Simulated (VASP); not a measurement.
# Hf5S3 (P-62m) in VASP: single point with PBE

Aim: the single point of Hf5S3 with PBE.

Everything below comes from runs of VASP 6.6.1. Logs are shortened: lines on timing, memory, paths and dates and some standing lists are left out, and cuts for length are marked.

### 1 The cell of the first run

Symmetry: P-62m, No. 189, hexagonal system. The conventional cell has a = 7.422 Å, b = 7.422 Å, c = 3.160 Å, α = 90.00°, β = 90.00°, γ = 120.00°. Within 3.8 Å of Hf (site symmetry -6) lie 6 S at 2.87 Å and 5 Hf at 2.99 to 3.16 Å. Within 3.7 Å of Hf (site symmetry m2m) lie 6 S at 2.80 to 3.53 Å and 6 Hf at 2.80 to 3.16 Å. Within 3.7 Å of S (site symmetry m2m) lie 10 Hf at 2.80 to 3.53 Å and 2 S at 3.16 Å.

The cell was generated, and may not be a known phase.

### 2 Single point, PBE

The input, INCAR:

```
SYSTEM = Hf5S3
PREC     = Accurate       ! precision mode
ENCUT    = 500            ! plane-wave cutoff, eV
EDIFF    = 1E-6           ! SCF threshold, eV
ISMEAR   = 0              ! smearing method
SIGMA    = 0.2            ! smearing width, eV
LREAL    = .FALSE.        ! projectors in reciprocal space
LASPH    = .TRUE.         ! aspherical terms in the spheres
NELM     = 120            ! most SCF steps
ALGO     = Normal         ! electronic algorithm
ISIF     = 2              ! what is computed and relaxed
LWAVE    = .FALSE.        ! write WAVECAR
LCHARG   = .FALSE.        ! write CHGCAR
GGA      = PE             ! functional
NBANDS   = 44             ! bands
GGA_COMPAT= .FALSE.
```

The input, KPOINTS:

```
regular mesh
0
G
  3 3 4
  0 0 0
```

The input, POSCAR:

```
Hf5S3
1.0
    7.4216931785     -0.0000000030      0.0000000000
   -3.7108465867      6.4273748332      0.0000000000
    0.0000000000      0.0000000000      3.1596827871
Hf S
5 3
Direct
    0.6666666667      0.3333333333      0.5000000000
    0.3333333333      0.6666666667      0.5000000000
    0.0000000000      0.2181882640      0.5000000000
    0.2181882640      0.0000000000      0.5000000000
    0.7818117360      0.7818117360      0.5000000000
    0.0000000000      0.6441097779      0.0000000000
    0.3558902221      0.3558902221      0.0000000000
    0.6441097779      0.0000000000      0.0000000000
```

Potentials or basis: VASP PAW PBE potentials, release 64 (Hf_pv, S).

Command:

```sh
$ cat potpaw_PBE.64/Hf_pv/POTCAR potpaw_PBE.64/S/POTCAR > POTCAR
$ mpirun -np 1 vasp_std > vasp.out
```

OUTCAR:

```text
SYSTEM = Hf5S3
   PREC = Accurate
   ENCUT = 500
   EDIFF = 1E-6
   ISMEAR = 0
   LREAL = .FALSE.
   LASPH = .TRUE.
   NELM = 120
   ISIF = 2
   GGA = PE

 ion  position               nearest neighbor table
   1  0.667  0.333  0.500-   8 2.87   8 2.87   6 2.87   6 2.87   7 2.87   7 2.87   3 2.99   4 2.99
                             5 2.99
   2  0.333  0.667  0.500-   6 2.87   6 2.87   8 2.87   8 2.87   7 2.87   7 2.87   4 2.99   3 2.99
                             5 2.99
   3  0.000  0.218  0.500-   8 2.80   8 2.80   7 2.80   7 2.80   5 2.80   4 2.80   1 2.99   2 2.99

   4  0.218  0.000  0.500-   6 2.80   6 2.80   7 2.80   7 2.80   5 2.80   3 2.80   2 2.99   1 2.99

   5  0.782  0.782  0.500-   6 2.80   6 2.80   8 2.80   8 2.80   4 2.80   3 2.80   2 2.99   1 2.99

   6  0.000  0.644  0.000-   4 2.80   4 2.80   5 2.80   5 2.80   2 2.87   2 2.87   1 2.87   1 2.87

   7  0.356  0.356  0.000-   3 2.80   3 2.80   4 2.80   4 2.80   1 2.87   1 2.87   2 2.87   2 2.87

   8  0.644  0.000  0.000-   3 2.80   3 2.80   5 2.80   5 2.80   1 2.87   1 2.87   2 2.87   2 2.87

  LATTYP: Found a hexagonal cell.
 ALAT       =     7.4216931785
 C/A-ratio  =     0.4257361105

  Lattice vectors:

 A1 = (   7.4216931785,  -0.0000000030,   0.0000000000)
 A2 = (  -3.7108465867,   6.4273748332,   0.0000000000)
 A3 = (   0.0000000000,   0.0000000000,   3.1596827871)

Analysis of symmetry for initial positions (statically):
=====================================================================
 Subroutine PRICEL returns:
 Original cell was already a primitive cell.

 Routine SETGRP: Setting up the symmetry group for a
 hexagonal supercell.

 Subroutine GETGRP returns: Found 12 space group operations
 (whereof 12 operations were pure point group operations)
 out of a pool of 24 trial point group operations.

The static configuration has the point symmetry D_3h.

Analysis of symmetry for dynamics (positions and initial velocities):
=====================================================================
 Subroutine PRICEL returns:
 Original cell was already a primitive cell.

 Routine SETGRP: Setting up the symmetry group for a
 hexagonal supercell.

 Subroutine GETGRP returns: Found 12 space group operations
 (whereof 12 operations were pure point group operations)
 out of a pool of 24 trial point group operations.

The dynamic configuration has the point symmetry D_3h.

 Subroutine INISYM returns: Found 12 space group operations
 (whereof 12 operations are pure point group operations),
 and found     1 'primitive' translations

----------------------------------------------------------------------------------------

                                     Primitive cell

  volume of cell :     150.7232

  direct lattice vectors                    reciprocal lattice vectors
     7.421693178 -0.000000003  0.000000000     0.134740143  0.077792258  0.000000000
    -3.710846587  6.427374833  0.000000000     0.000000000  0.155584516  0.000000000
     0.000000000  0.000000000  3.159682787     0.000000000  0.000000000  0.316487466

  length of vectors
     7.421693178  7.421693179  3.159682787     0.155584516  0.155584516  0.316487466

  position of ions in fractional coordinates (direct lattice)
     0.666666667  0.333333333  0.500000000
     0.333333333  0.666666667  0.500000000
     1.000000000  0.218188264  0.500000000
     0.218188264  0.000000000  0.500000000
     0.781811736  0.781811736  0.500000000
     1.000000000  0.644109778  0.000000000
     0.355890222  0.355890222  0.000000000
     0.644109778  0.000000000  0.000000000

  ion indices of the primitive-cell ions
   primitive index   ion index
                 1           1
                 2           2
                 3           3
                 4           4
                 5           5
                 6           6
                 7           7
                 8           8

----------------------------------------------------------------------------------------

 KPOINTS: regular mesh

Automatic generation of k-mesh.
 Grid dimensions read from file:
 generate k-points for:    3    3    4

 Generating k-lattice:

  Cartesian coordinates                     Fractional coordinates (reciprocal lattice)
     0.044913381  0.025930753  0.000000000     0.333333333  0.000000000  0.000000000
     0.000000000  0.051861505  0.000000000    -0.000000000  0.333333333  0.000000000
     0.000000000  0.000000000  0.079121867     0.000000000  0.000000000  0.250000000

  Length of vectors
     0.051861505  0.051861505  0.079121867

  Shift w.r.t. Gamma in fractional coordinates (k-lattice)
     0.000000000  0.000000000  0.000000000

 Subroutine IBZKPT returns following result:
 ===========================================

 Found      9 irreducible k-points:

 Following reciprocal coordinates:
            Coordinates               Weight
  0.000000  0.000000  0.000000      1.000000
  0.333333  0.000000  0.000000      6.000000
  0.333333  0.333333  0.000000      2.000000
  0.000000  0.000000  0.250000      2.000000
  0.333333  0.000000  0.250000     12.000000
  0.333333  0.333333  0.250000      4.000000
  0.000000  0.000000  0.500000      1.000000
  0.333333  0.000000  0.500000      6.000000
  0.333333  0.333333  0.500000      2.000000
   k-points           NKPTS =      9   k-points in BZ     NKDIM =      9   number of bands    NBANDS=     44
   number of dos      NEDOS =    301   number of ions     NIONS =      8
   total plane-waves  NPLWV =  69984
   dimension x,y,z NGX =    54 NGY =   54 NGZ =   24
   dimension x,y,z NGXF=   108 NGYF=  108 NGZF=   48
   ions per type =               5   3
   NGX,Y,Z   is equivalent  to a cutoff of  12.10, 12.10, 12.63 a.u.
   NGXF,Y,Z  is equivalent  to a cutoff of  24.19, 24.19, 25.26 a.u.
 SYSTEM =  Hf5S3
   PREC   = accura    normal or accurate (medium, high low for compatibility)
   ISTART =      0    job   : 0-new  1-cont  2-samecut
   ICHARG =      2    charge: 1-file 2-atom 10-const
   ISPIN  =      1    spin polarized calculation?
   LNONCOLLINEAR =      F non collinear calculations
   LSORBIT =      F    spin-orbit coupling
   LASPH  =      T    aspherical Exc in radial PAW
   ENCUT  =  500.0 eV  36.75 Ry    6.06 a.u.  13.53 13.53  5.76*2*pi/ulx,y,z
   NELM   =    120;   NELMIN=  2; NELMDL= -5     # of ELM steps
   EDIFF  = 0.1E-05   stopping-criterion for ELM
   LREAL  =      F    real-space projection
   EDIFFG = 0.1E-04   stopping-criterion for IOM
   NSW    =      0    number of steps for IOM
   IBRION =     -1    ionic relax: 0-MD 1-quasi-New 2-CG
   NFREE  =      0    steps in history (QN), initial steepest desc. (CG)
   ISIF   =      2    stress and relaxation
   ISYM   =      2    0-nonsym 1-usesym 2-fastsym
   POTIM  = 0.5000    time-step for ionic-motion
   TEBEG  =    0.0;   TEEND  =   0.0 temperature during run
   PSTRESS=    0.0 pullay stress
   NELECT =      68.0000    total number of electrons
   NUPDOWN=      -1.0000    fix difference up-down
   EMIN   =  10.00;   EMAX   =-10.00  energy-range for DOS
   EFERMI =   0.00;   METHOD = LEGACY
   ISMEAR =     0;   SIGMA  =   0.20  broadening in eV -4-tet -1-fermi 0-gaus
   EFERMI_NEDOS =   21; number of points for ismear=-14 and -15
   IALGO  =     38    algorithm
   IMIX   =      4    mixing-type and parameters
     AMIX     =   0.40;   BMIX     =  1.00
     AMIX_MAG =   1.60;   BMIX_MAG =  1.00
  volume/ion in A,a.u.               =      18.84       127.14
  Fermi-wavevector in a.u.,A,eV,Ry     =   1.255599  2.372739 21.449991  1.576530
  Thomas-Fermi vector in A             =   2.389348
   LORBIT       =      0    0 simple, 1 ext, 2 COOP (PROOUT), +10 PAW based schemes
   GGA     = PE    functional components
   LHFCALC =     F    Hartree Fock is set to
   AEXX    =    0.0000 exact exchange contribution
   IVDW    =     0    specifies the selected vdW correction
   LEPSILON=     F    determine dielectric tensor
   LRPA    =     F    only Hartree local field effects (RPA)
 non-spin polarized calculation
 Gauss-broadening in eV      SIGMA  =   0.20
  energy-cutoff  :      500.00
  volume of cell :      150.72
 maximum number of plane-waves:      3852
 NGX is ok and might be reduce to    54

 number of electron      67.9999996 magnetization

 Free energy of the ion-electron system (eV)
  ---------------------------------------------------
  ext. energy  EPLUGINS =         0.00000000
  ---------------------------------------------------
  free energy    TOTEN  =       -63.89989674 eV

  energy without entropy =      -63.78027604  energy(sigma->0) =      -63.84008639

 E-fermi :   6.9173     XC(G=0): -11.4150

 val. band max:        6.8573320619   @ k =   0.0000   0.0000   0.2500
 cond. band min:       6.9377317462   @ k =   0.3333   0.0000   0.2500
 fundamental gap:      0.0803996843
 Fermi energy:         6.9172700347

 k-point     1 :       0.0000    0.0000    0.0000
  band No.  band energies     occupation
      1     -24.5014      2.00000
      2     -24.5014      2.00000
      3     -24.3409      2.00000
      4     -24.3409      2.00000
      5     -24.2978      2.00000
      6     -24.1314      2.00000
[... 36 lines left out ...]
     43       9.3456      0.00000
     44       9.4189      0.00000

 k-point     2 :       0.3333    0.0000    0.0000
  band No.  band energies     occupation
      1     -24.4773      2.00000
      2     -24.4717      2.00000
      3     -24.4293      2.00000
      4     -24.3642      2.00000
      5     -24.1553      2.00000
      6     -24.1291      2.00000
[... 36 lines left out ...]
     43       9.4789      0.00000
     44       9.5711      0.00000

 k-point     3 :       0.3333    0.3333    0.0000
  band No.  band energies     occupation
      1     -24.5113      2.00000
      2     -24.4218      2.00000
      3     -24.4218      2.00000
      4     -24.3765      2.00000
      5     -24.1269      2.00000
      6     -24.1269      2.00000
[... 271 lines left out ...]
     43       9.6121      0.00000
     44       9.7353      0.00000

 k-point     9 :       0.3333    0.3333    0.5000
  band No.  band energies     occupation
      1     -24.5697      2.00000
      2     -24.5697      2.00000
      3     -24.4477      2.00000
      4     -24.3582      2.00000
      5     -24.3582      2.00000
      6     -24.3202      2.00000
[... 36 lines left out ...]
     43       9.6075      0.00000
     44       9.9070      0.00000

------------------------ aborting loop because EDIFF is reached ----------------------------------------

  FORCE on cell =-STRESS in cart. coord.  units (eV):
  Direction    XX          YY          ZZ          XY          YZ          ZX
  --------------------------------------------------------------------------------------
  -------------------------------------------------------------------------------------
  Total       -0.9645294     -0.9645294     -1.0051166      0.0000000      0.0000000      0.0000000
  in kB      -10.2528813    -10.2528813    -10.6843212      0.0000000      0.0000000      0.0000000
  external PRESSURE =     -10.3966946 kB  Pullay stress =       0.0000000 kB

 VOLUME and BASIS-vectors are now :
 -----------------------------------------------------------------------------
  energy-cutoff  :      500.00
  volume of cell :      150.72
      direct lattice vectors                 reciprocal lattice vectors
     7.421693178 -0.000000003  0.000000000     0.134740143  0.077792258  0.000000000
    -3.710846587  6.427374833  0.000000000     0.000000000  0.155584516  0.000000000
     0.000000000  0.000000000  3.159682787     0.000000000  0.000000000  0.316487466

 POSITION                                       TOTAL-FORCE (eV/Angst)
 -----------------------------------------------------------------------------------
      3.71085      2.14246      1.57984        -0.000000      0.000000     -0.000000
      0.00000      4.28492      1.57984        -0.000000      0.000000     -0.000000
     -0.80966      1.40238      1.57984         0.059805     -0.103586     -0.000000
      1.61933     -0.00000      1.57984        -0.119611      0.000000     -0.000000
      2.90118      5.02500      1.57984         0.059805      0.103586     -0.000000
     -2.39019      4.13993      0.00000        -0.025296      0.043814     -0.000000
      1.32065      2.28744      0.00000        -0.025296     -0.043814      0.000000
      4.78039     -0.00000      0.00000         0.050592     -0.000000     -0.000000
 -----------------------------------------------------------------------------------
    total drift:                               -0.000000     -0.000000      0.000000

  FREE ENERGIE OF THE ION-ELECTRON SYSTEM (eV)
  ---------------------------------------------------
  free  energy   TOTEN  =       -63.8998967351 eV

  energy  without entropy=      -63.7802760391  energy(sigma->0) =      -63.84008639
```

It took 2.1 min on 1 thread of Intel Xeon 8259CL, shared host; peak memory 0.26 GiB.

What came out:

```yaml
Free_energy: -63.8999 eV
Pressure: -1.0 GPa
Largest_force: 0.120 eV/Å
Band_gap_on_the_k_mesh: zero (bands 34 and 35 overlap by 1.24 eV)
```

Forces in eV/Å, atoms in the order of the input:
```
Hf   0.000  0.000  0.000
Hf   0.000  0.000  0.000
Hf   0.060 -0.104  0.000
Hf  -0.120  0.000  0.000
Hf   0.060  0.104  0.000
S   -0.025  0.044  0.000
S   -0.025 -0.044  0.000
S    0.051  0.000  0.000
```

Levels at points of the mesh, in eV from the Fermi level:
```
           k point  band 30  band 31  band 32  band 33  band 34  band 35  band 36  band 37  band 38  band 39
(0.00, 0.00, 0.00)    -1.48    -1.48    -0.85    -0.68    -0.56    -0.56    -0.08    -0.08     0.37     1.59
(0.00, 0.00, 0.50)    -0.95    -0.95    -0.54    -0.38    -0.38    -0.19    -0.19     0.60     0.60     0.79
```

Caveat: the k points lie up to 0.50 Å⁻¹ apart, too coarse for converged energies and pressures of a metal; spin-orbit coupling is left out, which moves the levels of the heavy elements.

The gap in the log of VASP goes by the Fermi energy; the results here count the filled bands.